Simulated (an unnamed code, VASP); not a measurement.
**CdI2: VASP beside the unnamed code**

```
Cd I
1.0
     4.29102    0.00000    0.00000
    -2.14551    3.71613    0.00000
     0.00000    0.00000    7.17619
Cd I
1 2
Direct
  0.00000 0.00000 0.00000
  0.33333 0.66667 0.23874
  0.66667 0.33333 0.76126
```

Alike in both runs: functional r2SCAN; k mesh 6 × 6 × 4; occupations gaussian, width 0.02 eV; no spin polarisation.

The unnamed code relaxed the structure, and its values are those at the end. VASP's run is a single point on that final structure, the one shown.

```csv
,VASP,unnamed code
version,VASP 6.6.1,unnamed code
potentials or method,"VASP PAW PBE potentials, release 64 (Cd, I)","scalar-relativistic, plane waves, PAW"
plane-wave cutoff (eV),550,500
valence electrons in the cell,26,54
```

The unnamed code gave:

| Property | Result |
| --- | --- |
| gap on the k mesh at the Fermi level (eV) | 2.86 |
| least direct gap on the mesh (eV) | 3.13 |
| pressure (GPa) | 0.0 |
| rms of the force components (eV/Å) | 0.000 |

Task: What did VASP give for the same quantities?

Result: gap on the k mesh at the Fermi level (eV): 2.84; least direct gap on the mesh (eV): 3.12; pressure (GPa): 0.1; rms of the force components (eV/Å): 0.011.

VASP's potentials were made for PBE, not for r2SCAN. The functional is the same, so the differences come from potentials, cutoffs and numerics. VASP's potentials hold 26 valence electrons a cell and the unnamed code's 54, so a difference there can come from the potentials and not from the codes.

Neither program's run includes spin-orbit coupling.

Run times:

- unnamed code: 46 s of wall time on 1 thread of an Intel Xeon Platinum 8488C (Sapphire Rapids), started by `dft run input.yaml --threads 1 --pin off --max-ram 2560MiB --backend cpu --events-out ev --progress --plain --runs-dir out`.

Each run was timed once on a shared host, so it is rough. The unnamed code's time covers its whole relaxation, of 6 steps. The unnamed code was a development build.
